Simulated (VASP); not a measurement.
A run of VASP 6.6.1 is set up as follows.

INCAR

```
ALGO = Normal
EDIFF = 1E-6
ENCUT = 600
GGA = PE
GGA_COMPAT = False
ISIF = 2
ISMEAR = 0
LASPH = True
LCHARG = True
LELF = True
LREAL = False
LVHAR = True
LWAVE = False
NBANDS = 51
NELM = 120
PREC = Accurate
SIGMA = 0.2
```

The input KPOINTS:

```
k-points
0
Gamma
  3 3 3
```

The input POSCAR:

```
Hf3Cu
1.0
    6.0426981602      0.0000000000      0.0000000000
   -3.0213490801      5.2331301142      0.0000000000
    0.0000000000      0.0000000000      4.9633566760
Hf Cu
6 2
Direct
    0.3409290626      0.1704645313      0.7500000000
    0.8295354687      0.1704645313      0.7500000000
    0.8295354687      0.6590709374      0.7500000000
    0.6590709374      0.8295354687      0.2500000000
    0.1704645313      0.8295354687      0.2500000000
    0.1704645313      0.3409290626      0.2500000000
    0.6666666667      0.3333333333      0.2500000000
    0.3333333333      0.6666666667      0.7500000000
```

Potentials or basis: VASP PAW PBE potentials, release 64 (Hf_pv, Cu).

The run is started by

```console
$ cat potpaw_PBE.64/Hf_pv/POTCAR potpaw_PBE.64/Cu/POTCAR > POTCAR
$ mpirun -np 1 vasp_std > vasp.out
```

Estimate the band gap on the k mesh.

zero (bands 41 and 42 overlap by 0.10 eV).

Predict the largest force.

0.027 eV/Å.

Estimate the pressure.

-0.4 GPa.

Stress tensor (GPa, compression positive):
```
-0.55  0.00  0.00
 0.00 -0.55  0.00
 0.00  0.00 -0.23
```

Caveat: the k points lie up to 0.42 Å⁻¹ apart; spin-orbit coupling is left out, which moves the levels of the heavy elements.

The PBE single point behind this (8 atoms in its input) took 1.9 min on one MPI rank of Intel Xeon 8481C. The host was shared with other jobs.
